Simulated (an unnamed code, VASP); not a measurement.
**Two plane-wave programs on Hf7SnO15**

Contents of POSCAR:

```
Hf7SnO15
1.0
    0.0000000000      5.0697034800      5.1017273300
    5.2943205200      0.0000000000      5.1017273300
    5.2943205200      5.0697034800      0.0000000000
Hf Sn O
7 1 15
Direct
    0.2742208800      0.0001002800      0.0004457400
    0.2869106200      0.5291777500      0.9830787400
    0.7884632400      1.0045041900      0.5030067700
    0.2617525700     -0.0015630700      0.4789976600
    0.7618326400      0.5332813100     -0.0289106300
    0.2536205300      0.5433093100      0.4670581200
    0.7120188700      1.0295053500      0.9962606500
    0.7581288800      0.5250226400      0.4579354500
    0.0392899200      0.2771486700     -0.0837462100
    0.5285519200      0.8105341000      0.2744530300
    0.3188480100      0.5908128800      0.6719504500
    0.7910397500      0.9634861600      0.2507147900
    0.2312807000      0.3164533800      0.3989483300
    0.6149459900      0.9094491700      0.8427134500
    0.3605900200      0.6509878200      0.1302562600
    0.9240144600      0.0693694800      0.6564873200
    0.1227192000      0.9174069000      0.3435914100
    0.6393553900      0.3706035100      0.9159545800
    0.3617002600      0.1936353700      0.0537738800
    0.9012150900      0.6466650100      0.6285057900
    0.3131102900     -0.1147740100      0.7666354700
   -0.0576113100      0.6090897200      1.0712980800
    0.6189189500      0.3434054600      0.3854477300
```

Contents of INCAR.step1:

```
SYSTEM = Hf7SnO15
ALGO = Normal
EDIFF = 1E-5
ENCUT = 520
GGA = PE
GGA_COMPAT = .False.
ISIF = 2
ISMEAR = -1
LASPH = .True.
LCHARG = .False.
LREAL = .False.
LWAVE = .True.
NBANDS = 104
NELM = 120
PREC = Accurate
SIGMA = 0.01
```

INCAR.step2

```
SYSTEM = Hf7SnO15
AEXX = 0.25
ALGO = Normal
EDIFF = 1E-6
ENCUT = 520
GGA = PE
GGA_COMPAT = .False.
ISIF = 2
ISMEAR = -1
ISTART = 1
LASPH = .True.
LCHARG = .False.
LHFCALC = .True.
LREAL = .False.
LWAVE = .False.
NBANDS = 104
NELM = 120
PREC = Accurate
PRECFOCK = Fast
SIGMA = 0.01
```

The input KPOINTS:

```
k-points
0
Gamma
  1 1 1
  0 0 0
```

Input for the unnamed code:

```yaml
crystal:
  lattice:
    - [0.0, 5.06970348, 5.10172733]
    - [5.29432052, 0.0, 5.10172733]
    - [5.29432052, 5.06970348, 0.0]
  atoms:
    - { symbol: Hf, position: [0.27422088, 0.00010028, 0.00044574] }
    - { symbol: Sn, position: [0.75812888, 0.52502264, 0.45793545] }
    - { symbol: Hf, position: [0.28691062, 0.52917775, 0.98307874] }
    - { symbol: Hf, position: [0.78846324, 1.00450419, 0.50300677] }
    - { symbol: Hf, position: [0.26175257, -0.00156307, 0.47899766] }
    - { symbol: Hf, position: [0.76183264, 0.53328131, -0.02891063] }
    - { symbol: Hf, position: [0.25362053, 0.54330931, 0.46705812] }
    - { symbol: Hf, position: [0.71201887, 1.02950535, 0.99626065] }
    - { symbol: O, position: [0.03928992, 0.27714867, -0.08374621] }
    - { symbol: O, position: [0.52855192, 0.8105341, 0.27445303] }
    - { symbol: O, position: [0.31884801, 0.59081288, 0.67195045] }
    - { symbol: O, position: [0.79103975, 0.96348616, 0.25071479] }
    - { symbol: O, position: [0.2312807, 0.31645338, 0.39894833] }
    - { symbol: O, position: [0.61494599, 0.90944917, 0.84271345] }
    - { symbol: O, position: [0.36059002, 0.65098782, 0.13025626] }
    - { symbol: O, position: [0.92401446, 0.06936948, 0.65648732] }
    - { symbol: O, position: [0.1227192, 0.9174069, 0.34359141] }
    - { symbol: O, position: [0.63935539, 0.37060351, 0.91595458] }
    - { symbol: O, position: [0.36170026, 0.19363537, 0.05377388] }
    - { symbol: O, position: [0.90121509, 0.64666501, 0.62850579] }
    - { symbol: O, position: [0.31311029, -0.11477401, 0.76663547] }
    - { symbol: O, position: [-0.05761131, 0.60908972, 1.07129808] }
    - { symbol: O, position: [0.61891895, 0.34340546, 0.38544773] }
basis:
  ecutwfc: 420
  xc_grid: 2
hamiltonian:
  xc: pbe0
  pseudopotentials: { kind: paw, paw: { folder: soft_1 } }
kpoints:
  mp_grid: { grid: [1, 1, 1] }
scf:
  occupations: { method: fermi_dirac, width: 0.01 }
  max_iter: 120
output:
  forces: true
  eigenvalues: true
checkpoint:
  write: "../q0.top.pbe0.run"
  compress: false
  write_wavefunctions: false
  write_every: 100000
```

Alike in both runs: task single point; functional PBE0; k mesh 1 × 1 × 1; occupations fermi-dirac, width 0.01 eV; no spin polarisation.

|  | VASP | unnamed code |
| --- | --- | --- |
| version | VASP 6.6.1 | unnamed code |
| potentials or method | VASP PAW PBE potentials, release 64 (Hf_pv, Sn_d, O) | plane-wave PAW DFT |
| plane-wave cutoff (eV) | 520 | 420 |
| valence electrons in the cell | 174 | 286 |

```tsv
	VASP	unnamed code	unnamed code less VASP
gap on the k mesh at the Fermi level (eV)	4.98	4.86	-0.122
rms of the force components (eV/Å)	0.145	0.096	-0.0493
```

VASP's potentials hold 174 valence electrons a cell and the unnamed code's 286, so a difference there can come from the potentials and not from the codes. The unnamed code's warnings: gap may close across zone.

Neither program's run includes spin-orbit coupling.

Run times:

- unnamed code: 21 s of wall time on 8 threads of an Arm Neoverse N1, started by `dft run input.yaml --threads 8 --pin off --max-ram 18841MiB --backend cpu --events-out ev --progress --plain --runs-dir out`.

Each time is that of a single run on a host shared with other jobs, which can slow it. A time includes anything else that the run computed. The unnamed code was a development build. These times show the scale of the cost.
